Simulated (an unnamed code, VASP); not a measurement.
AlRu in VASP and in the unnamed code

File POSCAR:

```
AlRu
1.0
    2.7745393155      0.0000000000      0.0000000000
    0.0000000000      2.7745393155      0.0000000000
    0.0000000000      0.0000000000      2.7745393155
Al Ru
1 1
Direct
    0.5000000000      0.5000000000      0.5000000000
    0.0000000000      0.0000000000      0.0000000000
```

The input INCAR.step1:

```
  PREC = Accurate
  ENCUT = 600
  ISMEAR = 0
  SIGMA = 0.1
  LREAL = False
  LASPH = True
  NELM = 100
  GGA = PE
  ALGO = Normal
  EDIFF = 1E-4
  LWAVE = True
  LCHARG = False
```

Contents of INCAR.step2:

```
  PREC = Accurate
  ENCUT = 600
  EDIFF = 1E-6
  ISMEAR = 0
  SIGMA = 0.1
  LREAL = False
  LASPH = True
  NELM = 100
  ALGO = Normal
  ISIF = 3
  LWAVE = False
  LCHARG = False
  METAGGA = R2SCAN
  LMIXTAU = True
  IBRION = 2
  NSW = 80
  EDIFFG = -0.05
  ISTART = 1
```

Contents of KPOINTS:

```
regular mesh
0
Gamma
  8 8 8
```

Input for the unnamed code:

```yaml
crystal:
  lattice:
    - [2.7745393155, 0.0, 0.0]
    - [0.0, 2.7745393155, 0.0]
    - [0.0, 0.0, 2.7745393155]
  atoms:
    - { symbol: Al, position: [0.5, 0.5, 0.5] }
    - { symbol: Ru, position: [0.0, 0.0, 0.0] }
basis:
  ecutwfc: 500
kpoints:
  mp_grid: { grid: [8, 8, 8] }
hamiltonian:
  xc: r2scan
scf:
  occupations: { method: gaussian, width: 0.1 }
output:
  forces: true
  stress: true
  eigenvalues: true
relax:
  adjacent_minimum: "off"
  f_tol: 0.05
  max_steps: 60
  cell: { stress_tol: 0.5 }
```

Alike in both runs: task relaxation of cell and atoms; functional r2SCAN; k mesh 8 × 8 × 8; occupations gaussian, width 0.1 eV; no spin polarisation.

|  | VASP | unnamed code |
| --- | --- | --- |
| version | VASP 6.6.1 | unnamed code |
| potentials or method | VASP PAW PBE potentials, release 64 (Al, Ru_pv), cutoff 600 eV | scalar-relativistic, plane waves, PAW |
| valence electrons in the cell | 17 | 19 |

```csv
,VASP,unnamed code,unnamed code less VASP
"gap on the k mesh at the Fermi level, each at its own relaxed structure (eV)",none,none,-
relaxed volume (Å³/atom),13.29,13.28,-0.009
relaxed cell length with the largest relative difference (Å),2.985,2.984,-0.0007
```

VASP's potentials were made for PBE, not for r2SCAN. A gap of «none» marks a metal or a gap that the smearing closes. VASP's potentials hold 17 valence electrons a cell and the unnamed code's 19, so a difference there can come from the potentials and not from the codes.

Noted on VASP's run: the volume moved by over 15 %.

How long it took:

|  | VASP | unnamed code |
| --- | --- | --- |
| wall time | not given | 15 s |
| run on | 1 core | 1 thread |
| processor | Intel Xeon 8259CL | Arm Neoverse V1 |
| launch command | `mpirun -np 1 vasp_std > vasp.out` | `dft run input.yaml --threads 1 --pin off --max-ram 2560MiB --backend cpu --events-out ev --progress --plain --runs-dir out` |

Each time is that of a single run on a shared host, so it is rough. The unnamed code's time covers its whole relaxation, of 6 steps. The unnamed code was a development build.
